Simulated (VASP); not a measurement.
## TiOs3: relaxation of cell and atoms with PBEsol

Crystal: TiOs3.

```xyz
4
Lattice="3.8438 0.0000 0.0000 0.0000 3.8438 0.0000 0.0000 0.0000 3.8438" Properties=species:S:1:pos:R:3 pbc="T T T"
Ti    0.0000    0.0000    0.0000
Os    0.0000    1.9219    1.9219
Os    1.9219    0.0000    1.9219
Os    1.9219    1.9219    0.0000
```

```yaml
Program: VASP 6.6.1
Task: relaxation of cell and atoms
Functional: PBEsol
Potentials_or_basis: VASP PAW PBE potentials, release 64 (Ti_sv, Os)
Cutoff: 600 eV
k_mesh: 7 × 7 × 7
Occupations: fermi-dirac, width 0.05 eV
Spin: no spin polarisation
Dipole_correction: no
Further_INCAR_settings: ALGO = Normal; EDIFF = 1e-07; IBRION = 2; EDIFFG = -0.03; NSW = 80; ISIF = 3
```

| Item | Value |
| --- | --- |
| Relaxed volume | 14.21 Å³/atom |
| Relaxed cell | a = 3.845 Å, b = 3.845 Å, c = 3.845 Å, α = 90.00°, β = 90.00°, γ = 90.00° |
| Space group after relaxing (to 0.1 Å) | Pm-3m (No. 221) |
| Energy gained by relaxing | 0.0 meV/atom |
| Ionic steps | 3 |
| Pressure after relaxing | 0.0 GPa |
| Band gap on the k mesh | zero (bands 18 and 19 overlap by 3.64 eV) |

Final structure:
```
CELL_PARAMETERS angstrom
3.84508 0.00000 0.00000
0.00000 3.84508 0.00000
0.00000 0.00000 3.84508
ATOMIC_POSITIONS crystal
Ti 0.00000 0.00000 0.00000
Os 0.00000 0.50000 0.50000
Os 0.50000 0.00000 0.50000
Os 0.50000 0.50000 0.00000
```

Levels at points of the mesh, in eV from the Fermi level:
```csv
k point,band 14,band 15,band 16,band 17,band 18,band 19,band 20,band 21,band 22
"(0.00, 0.00, 0.00)",-1.53,1.06,1.06,2.91,3.10,3.10,3.10,3.58,3.58
```

It took 60 s on 1 thread of Intel Xeon 8481C, on a shared host, peak memory 0.2 GiB.

Caveat: the PAW data sets were made with another functional, which shifts forces and pressure a little; spin-orbit coupling is left out, which moves the levels of the heavy elements.
